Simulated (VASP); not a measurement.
Set up this calculation in VASP 6.6.1, as the native input.

* Task: single point
* Functional: PBEsol
* Potentials or basis: VASP PAW PBE potentials, release 64 (Na_pv, Cu, I)
* Cutoff: 520 eV
* k mesh: 2 × 2 × 4
* Occupations: fermi-dirac, width 0.05 eV
* Spin: no spin polarisation
* Dipole correction: no
* Further INCAR settings: LREAL = Auto; ALGO = Normal; EDIFF = 1e-07; NBANDS = 78

The structure of NaCuI2 lies in POSCAR:

```
NaCuI2
1.0
    8.4549372146     -0.1393581042      0.0643324076
   -0.1441345230      8.3732193738      0.3800672004
    0.0397071817      0.2766951897      7.2453305122
Na Cu I
4 4 8
Direct
   -0.0486809478     -0.0232207361     -0.1725495401
   -0.0209429448      0.4769257077      0.0754035235
    0.4619901142      0.0057182552      0.1707179768
    0.4834888246      0.5397660670     -0.1685956573
    0.2768209288      0.2120314051      0.6060982518
    0.3188516730      0.9017055473      0.6645034941
    0.7305264700      0.3765686660      0.6074175960
    0.7149428643      0.6347320796      0.4147399509
    0.1179240079      0.0130655827      0.4372160454
    0.2399582727      0.2517621703     -0.0584658417
   -0.0132304366      0.5200452623      0.5107090164
    0.2312697979      0.7624867251     -0.0266077942
    0.6039866834     -0.1180272491      0.5604715704
    0.7252493116      0.2403348034     -0.0693086750
    0.4841960442      0.3843873520      0.4157689425
    0.7205064034      0.7316837512      0.0681964885
```

These files were run (other wordings do the same):

INCAR

```
SYSTEM = NaCuI2
ALGO = Normal
EDIFF = 1E-7
ENCUT = 520
GGA = PS
ISIF = 2
ISMEAR = -1
LASPH = .TRUE.
LCHARG = .FALSE.
LREAL = Auto
LWAVE = .FALSE.
NBANDS = 78
NELM = 100
PREC = Accurate
SIGMA = 0.05
```

KPOINTS

```
k-points
0
G
  2 2 4
  0 0 0
```

Potentials or basis: VASP PAW PBE potentials, release 64 (Na_pv, Cu, I).

Command:

```sh
$ cat potpaw_PBE.64/Na_pv/POTCAR potpaw_PBE.64/Cu/POTCAR potpaw_PBE.64/I/POTCAR > POTCAR
$ mpirun -np 1 vasp_std > vasp.out
```

It gave:

```
Pressure               : 0.1 GPa
Largest force          : 0.026 eV/Å
Band gap on the k mesh : 2.01 eV
```

Caveat: the PAW data sets were made with another functional, which shifts forces and pressure a little; spin-orbit coupling is left out, which moves the levels of the heavy elements.

Wall time 28 min on 1 thread of Oxide Virtual Turin-like Processor, with other jobs on the host, peak memory 0.64 GiB.
